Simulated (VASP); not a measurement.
# SrTiO3: single point with PBE

The system is SrTiO3.

```xyz
5
Lattice="4.0136 0.0000 0.0000 0.0000 4.0136 0.0000 0.0000 0.0000 4.0136" Properties=species:S:1:pos:R:3 pbc="T T T"
Sr    0.0000    0.0000    0.0000
Ti    2.0068    2.0068    2.0068
O     2.0068    0.0000    2.0068
O     2.0068    2.0068    0.0000
O     0.0000    2.0068    2.0068
```

| Property | Result |
| --- | --- |
| Program | VASP 6.6.1 |
| Task | single point |
| Functional | PBE |
| Potentials or basis | VASP PAW PBE potentials, release 64 (Sr_sv, Ti_sv, O) |
| Cutoff | 600 eV |
| k mesh | 6 × 6 × 6 |
| Occupations | gaussian, width 0.01 eV |
| Spin | no spin polarisation |
| Dipole correction | no |
| Further INCAR settings | ALGO = Normal; EDIFF = 1e-06; NBANDS = 28 |

| Quantity | Value |
| --- | --- |
| Pressure | -8.3 GPa |
| Band gap on the k mesh | 1.70 eV (least direct gap 2.09 eV) |

Levels at points of the mesh, in eV from the valence-band top:
```csv
k point,band 16,band 17,band 18,band 19,band 20,band 21,band 22,band 23,band 24,band 25
"(0.00, 0.00, 0.00)",-1.04,-1.04,-0.39,-0.39,-0.39,1.70,1.70,1.70,3.74,3.74
"(0.50, 0.00, 0.00)",-2.15,-2.15,-1.75,-0.73,-0.73,1.83,3.37,3.37,3.75,5.71
"(0.50, 0.50, 0.00)",-2.56,-1.76,-1.48,-1.48,-0.08,3.37,3.37,3.79,4.60,7.47
"(0.50, 0.50, 0.50)",-3.50,-3.50,0.00,0.00,0.00,3.96,3.96,3.96,6.63,6.63
```

Run time: 52 s on 1 thread of Intel Xeon 8481C, with other jobs on the host, peak memory 0.2 GiB.

Caveat: the cell stands under tension. A k mesh can miss the band edges.
